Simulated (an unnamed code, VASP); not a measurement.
**Two plane-wave programs on CsI**

```
Cs I
1.0
     5.69118    0.00000    0.00000
     0.00000    8.06804    0.00000
     0.00000    0.00000    5.49137
Cs I
2 2
Direct
  0.00000 0.00000 0.24182
  0.50000 0.50000 0.75818
  0.00000 0.50000 0.26235
  0.50000 0.00000 0.73765
```

Change from the starting cell: strain +0.0300 x Voigt [1, 1, 0, 0, 0, 0], atoms carried along.

Alike in both runs: task single point; functional LDA; k mesh 4 × 4 × 4; occupations gaussian, width 0.05 eV; no spin polarisation.

```csv
,VASP,unnamed code
version,VASP 6.6.1,unnamed code
potentials or method,"VASP PAW LDA potentials, release 64 (Cs_sv, I), cutoff 520 eV","scalar-relativistic, plane waves, PAW"
valence electrons in the cell,32,52
```

VASP gave:

- gap on the k mesh at the Fermi level (eV): 3.41
- least direct gap on the mesh (eV): 3.41
- pressure (GPa): -1.5
- traceless stress, the component that is largest in VASP (GPa): 0.16
- rms of the force components (eV/Å): 0.010

Task: Estimate the unnamed code's values.

Result: gap on the k mesh at the Fermi level (eV): 3.40; least direct gap on the mesh (eV): 3.40; pressure (GPa): -1.5; traceless stress, the component that is largest in VASP (GPa): 0.16; rms of the force components (eV/Å): 0.010.

LDA's correlation is that of Perdew and Zunger in VASP and of Perdew and Wang (1992) in the unnamed code. Atom by atom the forces differ by 0.000 eV/Å (rms over components). VASP's potentials hold 32 valence electrons a cell and the unnamed code's 52, so a difference there can come from the potentials and not from the codes.

Neither program's run includes spin-orbit coupling.

Cost of the runs:

|  | VASP | unnamed code |
| --- | --- | --- |
| wall time | not given | 6 s |
| run on | 1 core | 1 thread |
| processor | Intel Xeon 6975P-C (Granite Rapids) | not recorded |
| launch command | `mpirun -np 1 vasp_std > vasp.out` | `dft run input.yaml --threads 1 --pin off --max-ram 1228MiB --backend cpu --events-out ev --progress --plain --runs-dir out` |

Each run was timed once on a host shared with other jobs, which can slow it. A time includes anything else that the run computed. The unnamed code was a development build.
